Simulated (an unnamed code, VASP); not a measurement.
# Si2SnB3: VASP beside the unnamed code

The input INCAR:

```
PREC = Accurate
ENCUT = 600
EDIFF = 1E-6
ISMEAR = 0
SIGMA = 0.2
LREAL = False
LASPH = True
NELM = 80
ALGO = Normal
ISIF = 3
LWAVE = False
LCHARG = False
GGA = PE
IBRION = 2
NSW = 36
EDIFFG = -0.08
```

The input KPOINTS:

```
Automatic mesh
0
Gamma
  3 3 5
```

File POSCAR:

```
Si2SnB3
1.0
    4.0119066100     -3.4359072300      0.0000000000
    4.0119066100      3.4359072300      0.0000000000
   -1.8182440900      0.0000000000      3.5092981400
Si Sn B
2 1 3
Direct
    0.0000000000      0.5000000000      0.5000000000
    0.5000000000      0.0000000000      0.5000000000
    0.5000000000      0.5000000000      0.0000000000
    0.8872827200      0.8872827200      0.5864400600
    0.1127172800      0.1127172800      0.4135599400
    0.0000000000      0.0000000000      0.0000000000
```

Input for the unnamed code:

```yaml
crystal:
  lattice:
    - [4.01190661, -3.43590723, 0.0]
    - [4.01190661, 3.43590723, 0.0]
    - [-1.81824409, 0.0, 3.50929814]
  atoms:
    - { symbol: Si, position: [0.0, 0.5, 0.5] }
    - { symbol: Si, position: [0.5, 0.0, 0.5] }
    - { symbol: Sn, position: [0.5, 0.5, 0.0] }
    - { symbol: B, position: [0.88728272, 0.88728272, 0.58644006] }
    - { symbol: B, position: [0.11271728, 0.11271728, 0.41355994] }
    - { symbol: B, position: [0.0, 0.0, 0.0] }
basis:
  ecutwfc: 420
kpoints:
  mp_grid: { grid: [3, 3, 5] }
hamiltonian:
  xc: pbe
scf:
  occupations: { method: gaussian, width: 0.2 }
  lower_state_search: "off"
output:
  forces: true
  stress: true
  eigenvalues: true
relax:
  adjacent_minimum: "off"
  f_tol: 0.08
  max_steps: 16
  cell: { stress_tol: 0.8 }
```

Alike in both runs: task relaxation of cell and atoms; functional PBE; k mesh 3 × 3 × 5; occupations gaussian, width 0.2 eV; no spin polarisation.

```csv
,VASP,unnamed code
version,VASP 6.6.1,unnamed code
potentials or method,"VASP PAW PBE potentials, release 64 (Si, Sn_d, B), cutoff 600 eV","scalar-relativistic, plane waves, PAW"
valence electrons in the cell,31,31
```

|  | VASP | unnamed code | unnamed code less VASP |
| --- | --- | --- | --- |
| gap on the k mesh at the Fermi level, each at its own relaxed structure (eV) | none | none | - |
| relaxed volume (Å³/atom) | 13.67 | 13.67 | -0.005 |
| relaxed length of the cell vector where the two differ most in proportion (Å) | 5.344 | 5.342 | -0.0017 |

A gap of «none» marks a metal or a gap that the smearing closes.

The k mesh is coarse, so the values compare programs but aren't converged. Noted on VASP's run: the volume moved by over 15 %.

How long it took:

|  | VASP | unnamed code |
| --- | --- | --- |
| wall time | not given | 79 s |
| run on | 1 core | 1 thread |
| processor | AMD EPYC 9R45 (Zen 5) | Intel Xeon at 2.5 GHz (Skylake/Cascade Lake) |
| launch command | `mpirun -np 1 vasp_std > vasp.out` | `dft run input.yaml --threads 1 --pin off --max-ram 2560MiB --backend cpu --events-out ev --progress --plain --runs-dir out` |

Each time is that of a single run on a shared host, so it is rough. The unnamed code's time covers its whole relaxation, of 16 steps. The unnamed code was a development build.
